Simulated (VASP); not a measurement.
# HfSi (CsCl type) (Pm-3m) in VASP: notebook

HfSi (CsCl type) is run at these levels: PBE; tasks: single point.

Everything below comes from runs of VASP 6.6.1. Logs are shortened: lines on timing, memory, paths and dates and some standing lists are left out, and cuts for length are marked.

## 1. The cell of the first run

Symmetry: Pm-3m, No. 221, cubic system. The conventional cell has a = 3.118 Å, b = 3.118 Å, c = 3.118 Å, α = 90.00°, β = 90.00°, γ = 90.00°. Within 3.6 Å of Hf (site symmetry m-3m) lie 8 Si at 2.70 Å and 6 Hf at 3.12 Å. Si (site symmetry m-3m) has 8 Hf at 2.70 Å and 6 Si at 3.12 Å within 3.6 Å.

## 2. Single point, PBE

INCAR

```
SYSTEM = HfSi
PREC = Accurate ; ENCUT = 500
EDIFF = 1E-6 ; ISMEAR = -1
SIGMA = 0.05 ; LREAL = .False.
LASPH = .True. ; NELM = 120
ALGO = Normal ; ISIF = 2
LWAVE = .False. ; LCHARG = .False.
GGA = PE ; NBANDS = 14
GGA_COMPAT = .False.
```

KPOINTS

```
Automatic mesh
0
Gamma
  13 13 13
  0 0 0
```

POSCAR

```
HfSi
1.0
    3.1183508200      0.0000000000      0.0000000000
    0.0000000000      3.1183508200      0.0000000000
    0.0000000000      0.0000000000      3.1183508200
Hf Si
1 1
Direct
    0.0000000000      0.0000000000      0.0000000000
    0.5000000000      0.5000000000      0.5000000000
```

Potentials or basis: VASP PAW PBE potentials, release 64 (Hf_pv, Si).

Run with:

```
$ cat potpaw_PBE.64/Hf_pv/POTCAR potpaw_PBE.64/Si/POTCAR > POTCAR
$ mpirun -np 1 vasp_std > vasp.out
```

OUTCAR:

```text
SYSTEM = HfSi
   PREC = Accurate
   ENCUT = 500
   EDIFF = 1E-6
   ISMEAR = -1
   LREAL = .False.
   LASPH = .True.
   NELM = 120
   ISIF = 2
   GGA = PE

 ion  position               nearest neighbor table
   1  0.000  0.000  0.000-   2 2.70   2 2.70   2 2.70   2 2.70   2 2.70   2 2.70   2 2.70   2 2.70

   2  0.500  0.500  0.500-   1 2.70   1 2.70   1 2.70   1 2.70   1 2.70   1 2.70   1 2.70   1 2.70

  LATTYP: Found a simple cubic cell.
 ALAT       =     3.1183508200

  Lattice vectors:

 A1 = (   3.1183508200,   0.0000000000,   0.0000000000)
 A2 = (   0.0000000000,   3.1183508200,   0.0000000000)
 A3 = (   0.0000000000,   0.0000000000,   3.1183508200)

Analysis of symmetry for initial positions (statically):
=====================================================================
 Subroutine PRICEL returns:
 Original cell was already a primitive cell.

 Routine SETGRP: Setting up the symmetry group for a
 simple cubic supercell.

 Subroutine GETGRP returns: Found 48 space group operations
 (whereof 48 operations were pure point group operations)
 out of a pool of 48 trial point group operations.

The static configuration has the point symmetry O_h .

Analysis of symmetry for dynamics (positions and initial velocities):
=====================================================================
 Subroutine PRICEL returns:
 Original cell was already a primitive cell.

 Routine SETGRP: Setting up the symmetry group for a
 simple cubic supercell.

 Subroutine GETGRP returns: Found 48 space group operations
 (whereof 48 operations were pure point group operations)
 out of a pool of 48 trial point group operations.

The dynamic configuration has the point symmetry O_h .

 Subroutine INISYM returns: Found 48 space group operations
 (whereof 48 operations are pure point group operations),
 and found     1 'primitive' translations

----------------------------------------------------------------------------------------

                                     Primitive cell

  volume of cell :      30.3232

  direct lattice vectors                    reciprocal lattice vectors
     3.118350820  0.000000000  0.000000000     0.320682328  0.000000000  0.000000000
     0.000000000  3.118350820  0.000000000     0.000000000  0.320682328  0.000000000
     0.000000000  0.000000000  3.118350820     0.000000000  0.000000000  0.320682328

  length of vectors
     3.118350820  3.118350820  3.118350820     0.320682328  0.320682328  0.320682328

  position of ions in fractional coordinates (direct lattice)
     0.000000000  0.000000000  0.000000000
     0.500000000  0.500000000  0.500000000

  ion indices of the primitive-cell ions
   primitive index   ion index
                 1           1
                 2           2

----------------------------------------------------------------------------------------

 KPOINTS: Automatic mesh

Automatic generation of k-mesh.
 Grid dimensions read from file:
 generate k-points for:   13   13   13

 Generating k-lattice:

  Cartesian coordinates                     Fractional coordinates (reciprocal lattice)
     0.024667871  0.000000000  0.000000000     0.076923077  0.000000000  0.000000000
     0.000000000  0.024667871  0.000000000     0.000000000  0.076923077  0.000000000
     0.000000000  0.000000000  0.024667871     0.000000000  0.000000000  0.076923077

  Length of vectors
     0.024667871  0.024667871  0.024667871

  Shift w.r.t. Gamma in fractional coordinates (k-lattice)
     0.000000000  0.000000000  0.000000000

 Subroutine IBZKPT returns following result:
 ===========================================

 Found     84 irreducible k-points:

 Following reciprocal coordinates:
            Coordinates               Weight
  0.000000  0.000000  0.000000      1.000000
  0.076923  0.000000  0.000000      6.000000
  0.153846  0.000000  0.000000      6.000000
  0.230769  0.000000  0.000000      6.000000
  0.307692  0.000000  0.000000      6.000000
  0.384615  0.000000  0.000000      6.000000
[... 16 lines left out ...]
  0.307692  0.307692  0.000000     12.000000
  0.384615  0.307692  0.000000     24.000000
 [... further k-points ...]
   k-points           NKPTS =     84   k-points in BZ     NKDIM =     84   number of bands    NBANDS=     14
   number of dos      NEDOS =    301   number of ions     NIONS =      2
   total plane-waves  NPLWV =  13824
   dimension x,y,z NGX =    24 NGY =   24 NGZ =   24
   dimension x,y,z NGXF=    48 NGYF=   48 NGZF=   48
   ions per type =               1   1
   NGX,Y,Z   is equivalent  to a cutoff of  12.79, 12.79, 12.79 a.u.
   NGXF,Y,Z  is equivalent  to a cutoff of  25.59, 25.59, 25.59 a.u.
 SYSTEM =  HfSi
   PREC   = accura    normal or accurate (medium, high low for compatibility)
   ISTART =      0    job   : 0-new  1-cont  2-samecut
   ICHARG =      2    charge: 1-file 2-atom 10-const
   ISPIN  =      1    spin polarized calculation?
   LNONCOLLINEAR =      F non collinear calculations
   LSORBIT =      F    spin-orbit coupling
   LASPH  =      T    aspherical Exc in radial PAW
   ENCUT  =  500.0 eV  36.75 Ry    6.06 a.u.   5.69  5.69  5.69*2*pi/ulx,y,z
   NELM   =    120;   NELMIN=  2; NELMDL= -5     # of ELM steps
   EDIFF  = 0.1E-05   stopping-criterion for ELM
   LREAL  =      F    real-space projection
   EDIFFG = 0.1E-04   stopping-criterion for IOM
   NSW    =      0    number of steps for IOM
   IBRION =     -1    ionic relax: 0-MD 1-quasi-New 2-CG
   NFREE  =      0    steps in history (QN), initial steepest desc. (CG)
   ISIF   =      2    stress and relaxation
   ISYM   =      2    0-nonsym 1-usesym 2-fastsym
   POTIM  = 0.5000    time-step for ionic-motion
   TEBEG  =    0.0;   TEEND  =   0.0 temperature during run
   PSTRESS=    0.0 pullay stress
   NELECT =      14.0000    total number of electrons
   NUPDOWN=      -1.0000    fix difference up-down
   EMIN   =  10.00;   EMAX   =-10.00  energy-range for DOS
   EFERMI =   0.00;   METHOD = LEGACY
   ISMEAR =    -1;   SIGMA  =   0.05  broadening in eV -4-tet -1-fermi 0-gaus
   EFERMI_NEDOS =   21; number of points for ismear=-14 and -15
   IALGO  =     38    algorithm
   IMIX   =      4    mixing-type and parameters
     AMIX     =   0.40;   BMIX     =  1.00
     AMIX_MAG =   1.60;   BMIX_MAG =  1.00
  volume/ion in A,a.u.               =      15.16       102.32
  Fermi-wavevector in a.u.,A,eV,Ry     =   1.265297  2.391065 21.782614  1.600977
  Thomas-Fermi vector in A             =   2.398558
   LORBIT       =      0    0 simple, 1 ext, 2 COOP (PROOUT), +10 PAW based schemes
   GGA     = PE    functional components
   LHFCALC =     F    Hartree Fock is set to
   AEXX    =    0.0000 exact exchange contribution
   IVDW    =     0    specifies the selected vdW correction
   LEPSILON=     F    determine dielectric tensor
   LRPA    =     F    only Hartree local field effects (RPA)
 non-spin polarized calculation
  energy-cutoff  :      500.00
  volume of cell :       30.32
 maximum number of plane-waves:       787
 NGX is ok and might be reduce to    24
   NGX = 11   NGY = 11   NGZ = 11

 number of electron      14.0000001 magnetization

 Free energy of the ion-electron system (eV)
  ---------------------------------------------------
  ext. energy  EPLUGINS =         0.00000000
  ---------------------------------------------------
  free energy    TOTEN  =       -15.47227672 eV

  energy without entropy =      -15.45437351  energy(sigma->0) =      -15.46332511

 E-fermi :   8.6381     XC(G=0): -12.1314

 val. band max:        8.6319667691   @ k =   0.2308   0.2308   0.0000
 cond. band min:       8.6440903977   @ k =   0.3077   0.0769   0.0769
 fundamental gap:      0.0121236286
 Fermi energy:         8.6380760022

 k-point     1 :       0.0000    0.0000    0.0000
  band No.  band energies     occupation
      1     -21.1945      2.00000
      2     -21.1945      2.00000
      3     -21.1945      2.00000
      4      -3.4082      2.00000
      5       6.2503      2.00000
      6       6.2503      2.00000
      7      11.0338      0.00000
      8      11.0338      0.00000
      9      11.0338      0.00000
     10      12.9231      0.00000
     11      12.9231      0.00000
     12      12.9231      0.00000
     13      17.7212      0.00000
     14      19.7569      0.00000

 k-point     2 :       0.0769    0.0000    0.0000
  band No.  band energies     occupation
      1     -21.2307      2.00000
      2     -21.1912      2.00000
      3     -21.1912      2.00000
      4      -3.2877      2.00000
      5       6.1754      2.00000
      6       6.3165      2.00000
      7      10.6563      0.00000
      8      10.6563      0.00000
      9      10.8682      0.00000
     10      12.9641      0.00000
     11      13.3218      0.00000
     12      13.3218      0.00000
     13      18.0738      0.00000
     14      19.1694      0.00000

 k-point     3 :       0.1538    0.0000    0.0000
  band No.  band energies     occupation
      1     -21.3299      2.00000
      2     -21.1822      2.00000
      3     -21.1822      2.00000
      4      -2.9354      2.00000
      5       5.8223      2.00000
      6       6.5100      2.00000
      7       9.9550      0.00000
      8       9.9550      0.00000
      9      10.7496      0.00000
     10      13.0812      0.00000
     11      14.1031      0.00000
     12      14.1031      0.00000
     13      17.9096      0.00000
     14      18.6483      0.00000
[... 324 lines left out ...]
 k-point    23 :       0.3077    0.3077    0.0000
  band No.  band energies     occupation
      1     -21.5599      2.00000
      2     -21.5354      2.00000
      3     -21.1184      2.00000
      4      -0.4630      2.00000
      5       4.1447      2.00000
      6       5.7331      2.00000
      7       8.5988      1.37381
      8       9.2489      0.00001
      9      10.8170      0.00000
     10      13.6385      0.00000
     11      13.7272      0.00000
     12      16.3442      0.00000
     13      17.5037      0.00000
     14      19.2384      0.00000

 k-point    24 :       0.3846    0.3077    0.0000
  band No.  band energies     occupation
      1     -21.6572      2.00000
      2     -21.5294      2.00000
      3     -21.1075      2.00000
      4      -0.0321      2.00000
      5       3.7616      2.00000
      6       5.8214      2.00000
      7       8.3210      1.99648
      8       9.2295      0.00001
      9      10.7295      0.00000
     10      14.1115      0.00000
     11      14.4100      0.00000
     12      15.5739      0.00000
     13      16.8773      0.00000
     14      18.8741      0.00000

 [... further k-points ...]

------------------------ aborting loop because EDIFF is reached ----------------------------------------

  FORCE on cell =-STRESS in cart. coord.  units (eV):
  Direction    XX          YY          ZZ          XY          YZ          ZX
  --------------------------------------------------------------------------------------
  -------------------------------------------------------------------------------------
  Total        5.1278594      5.1278594      5.1278594     -0.0000000     -0.0000000     -0.0000000
  in kB      270.9391561    270.9391561    270.9391561     -0.0000000     -0.0000000     -0.0000000
  external PRESSURE =     270.9391561 kB  Pullay stress =       0.0000000 kB

 VOLUME and BASIS-vectors are now :
 -----------------------------------------------------------------------------
  energy-cutoff  :      500.00
  volume of cell :       30.32
      direct lattice vectors                 reciprocal lattice vectors
     3.118350820  0.000000000  0.000000000     0.320682328  0.000000000  0.000000000
     0.000000000  3.118350820  0.000000000     0.000000000  0.320682328  0.000000000
     0.000000000  0.000000000  3.118350820     0.000000000  0.000000000  0.320682328

 POSITION                                       TOTAL-FORCE (eV/Angst)
 -----------------------------------------------------------------------------------
      0.00000      0.00000      0.00000         0.000000      0.000000      0.000000
      1.55918      1.55918      1.55918         0.000000      0.000000      0.000000
 -----------------------------------------------------------------------------------
    total drift:                               -0.000000      0.000000      0.000000

  FREE ENERGIE OF THE ION-ELECTRON SYSTEM (eV)
  ---------------------------------------------------
  free  energy   TOTEN  =       -15.4722767172 eV

  energy  without entropy=      -15.4543735097  energy(sigma->0) =      -15.46332511
```

It took 16 s on 1 thread of Intel Xeon 8481C, shared host; peak memory 0.16 GiB.

Results:

- Free energy: -15.4723 eV
- Pressure: 27.1 GPa
- Band gap on the k mesh: zero (bands 7 and 8 overlap by 2.95 eV)

Levels at points of the mesh, in eV from the Fermi level:
```csv
k point,band 3,band 4,band 5,band 6,band 7,band 8,band 9,band 10,band 11,band 12
"(0.00, 0.00, 0.00)",-29.83,-12.05,-2.39,-2.39,2.40,2.40,2.40,4.29,4.29,4.29
```

Caveat: the cell stands under pressure; spin-orbit coupling is left out, which moves the levels of the heavy elements.

## 3. Single point, PBE

INCAR

```
PREC = Accurate
ENCUT = 500
EDIFF = 1E-6
ISMEAR = -1
SIGMA = 0.05
LREAL = F
LASPH = T
NELM = 120
ALGO = Normal
ISIF = 2
LWAVE = F
LCHARG = T
GGA = PE
LELF = T
LVHAR = T
NBANDS = 14
GGA_COMPAT = F
```

KPOINTS

```
regular mesh
0
Gamma
  13 13 13
```

POSCAR is that of step 2.

Potentials or basis: VASP PAW PBE potentials, release 64 (Hf_pv, Si).

Run with:

```
$ cat potpaw_PBE.64/Hf_pv/POTCAR potpaw_PBE.64/Si/POTCAR > POTCAR
$ mpirun -np 1 vasp_std > vasp.out
```

Run time: 20 s. Hardware: 1 thread of Intel Xeon (Emerald Rapids), shared host; peak memory 0.16 GiB.

Results (log left out):

```yaml
Free_energy: -15.4723 eV
Pressure: 27.1 GPa
Band_gap_on_the_k_mesh: zero (bands 7 and 8 overlap by 2.95 eV)
```

Levels at points of the mesh, in eV from the Fermi level:
| k point | band 5 | band 6 | band 7 | band 8 | band 9 | band 10 |
| --- | --- | --- | --- | --- | --- | --- |
| (0.00, 0.00, 0.00) | -2.39 | -2.39 | 2.40 | 2.40 | 2.40 | 4.29 |

Caveat: the cell stands under pressure; spin-orbit coupling is left out, which moves the levels of the heavy elements.
